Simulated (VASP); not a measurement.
Set up this calculation in VASP 6.6.1, as the native input.

```
Task                   : single point
Functional             : LDA
Potentials or basis    : VASP PAW LDA potentials, release 64 (Ti_sv, O)
Cutoff                 : 600 eV
k mesh                 : 8 × 8 × 6
Occupations            : gaussian, width 0.05 eV
Spin                   : no spin polarisation
Dipole correction      : no
Further INCAR settings : ALGO = Normal; EDIFF = 1e-06; NBANDS = 33
```

The structure of TiO2 lies in POSCAR:

```
TiO2
1.0
    2.6043105912     -2.6439844221     -0.0194580017
    2.6043105912      2.6439844221     -0.0194580017
   -2.5685064016      0.0000000000      4.7475905479
Ti O
2 4
Direct
    0.1250838811      0.8749161189      0.2500000000
    0.8749161189      0.1250838811      0.7500000000
    0.3329229847      0.0831208130      0.6659429413
    0.6670770153      0.9168791870      0.3340570587
    0.9168791870      0.6670770153      0.8340570587
    0.0831208130      0.3329229847      0.1659429413
```

This cell differs from its parent crystal: strain -0.0150 x Voigt [1, 0, 0, 0, 0, 0].

One way to write it, as run:

INCAR

```
  ALGO = Normal
  EDIFF = 1E-6
  ENCUT = 600
  GGA = CA
  GGA_COMPAT = F
  ISIF = 2
  ISMEAR = 0
  LASPH = T
  LCHARG = F
  LREAL = F
  LWAVE = F
  NBANDS = 33
  NELM = 120
  PREC = Accurate
  SIGMA = 0.05
```

KPOINTS

```
k-points
0
Gamma
  8 8 6
```

Potentials or basis: VASP PAW LDA potentials, release 64 (Ti_sv, O).

Command:

```bash
$ cat potpaw_LDA.64/Ti_sv/POTCAR potpaw_LDA.64/O/POTCAR > POTCAR
$ mpirun -np 1 vasp_std > vasp.out
```

It gave:

- Pressure: 4.8 GPa
- Largest force: 0.009 eV/Å
- Band gap on the k mesh: 2.13 eV (least direct gap 2.45 eV)

Caveat: the cell differs from its parent crystal (strain -0.0150 x Voigt [1, 0, 0, 0, 0, 0]); the cell stands under pressure.

It took 6.6 min on 1 thread of Oxide Virtual Turin-like Processor, on a shared host, peak memory 0.3 GiB.
